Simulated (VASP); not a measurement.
## LaTlTe2: single point with PBEsol

LaTlTe2:

```xyz
16
Lattice="9.1524 0.0000 0.0048 0.0000 4.5763 -0.0032 0.0071 -0.0092 13.1994" Properties=species:S:1:pos:R:3 pbc="T T T"
Tl    2.2610   -0.0504   11.6485
Tl   -0.0251    2.2514    1.5214
Tl    6.8365   -0.0504   11.6508
Tl    4.5514    2.2514    1.5244
Te    2.2631   -0.0361    1.7889
Te   -0.0219    2.2454    5.0397
Te    2.2647   -0.0395    8.1300
Te   -0.0278    2.2368   11.3804
Te    6.8393   -0.0361    1.7910
Te    4.5542    2.2454    5.0425
Te    6.8411   -0.0395    8.1320
Te    4.5484    2.2369   11.3834
La    2.2663   -0.0429    4.8194
La   -0.0232    2.2489    8.3499
La    6.8425   -0.0428    4.8213
La    4.5531    2.2489    8.3531
```

```yaml
Program: VASP 6.6.1
Task: single point
Functional: PBEsol
Potentials_or_basis: VASP PAW PBE potentials, release 64 (Tl_d, Te, La)
Cutoff: 500 eV
k_mesh: 2 × 4 × 2
Occupations: fermi-dirac, width 0.05 eV
Spin: no spin polarisation
```

| Item | Value |
| --- | --- |
| Pressure | 0.0 GPa |
| Largest force | 0.007 eV/Å |
| Band gap on the k mesh | zero (bands 72 and 73 overlap by 0.10 eV) |

Forces in eV/Å, atoms in the order of the input:
```
Tl  -0.001  0.000 -0.001
Tl   0.000  0.000  0.000
Tl   0.002  0.000 -0.001
Tl  -0.002  0.000  0.000
Te   0.000 -0.001  0.001
Te  -0.001  0.001 -0.007
Te   0.001 -0.001  0.006
Te   0.000  0.001  0.000
Te   0.000 -0.001  0.000
Te   0.000  0.001 -0.007
Te   0.000 -0.001  0.006
Te   0.001  0.001  0.000
La   0.000  0.000 -0.002
La  -0.001 -0.001  0.003
La   0.000  0.000  0.001
La  -0.001 -0.001  0.000
```

Levels at points of the mesh, in eV from the Fermi level:
| k point | band 70 | band 71 | band 72 | band 73 | band 74 | band 75 |
| --- | --- | --- | --- | --- | --- | --- |
| (0.00, 0.00, 0.00) | -0.94 | -0.93 | -0.45 | 0.24 | 0.24 | 0.98 |
| (0.50, 0.00, 0.00) | -1.08 | -0.45 | -0.45 | 0.02 | 0.02 | 0.45 |
| (0.00, 0.50, 0.00) | -0.93 | 0.04 | 0.04 | 0.24 | 0.24 | 0.99 |
| (0.50, 0.50, 0.00) | -1.44 | -1.44 | -1.44 | 0.50 | 0.50 | 0.50 |
| (0.00, 0.00, 0.50) | -0.93 | -0.93 | -0.45 | 0.12 | 0.13 | 0.98 |
| (0.50, 0.00, 0.50) | -1.05 | -0.53 | -0.52 | 0.03 | 0.03 | 0.44 |
| (0.00, 0.50, 0.50) | -0.93 | 0.12 | 0.13 | 0.20 | 0.20 | 0.99 |
| (0.50, 0.50, 0.50) | -1.33 | -1.32 | -1.32 | 0.63 | 0.63 | 0.64 |

Wall time 26 min on 1 thread of Intel(R) Xeon(R) Platinum 8259CL CPU @ 2.50GHz (Skylake/Cascade Lake) (shared host), peak memory 0.81 GiB.

Caveat: the PAW data sets were made with another functional, which shifts forces and pressure a little; spin-orbit coupling is left out, which moves the levels of the heavy elements.
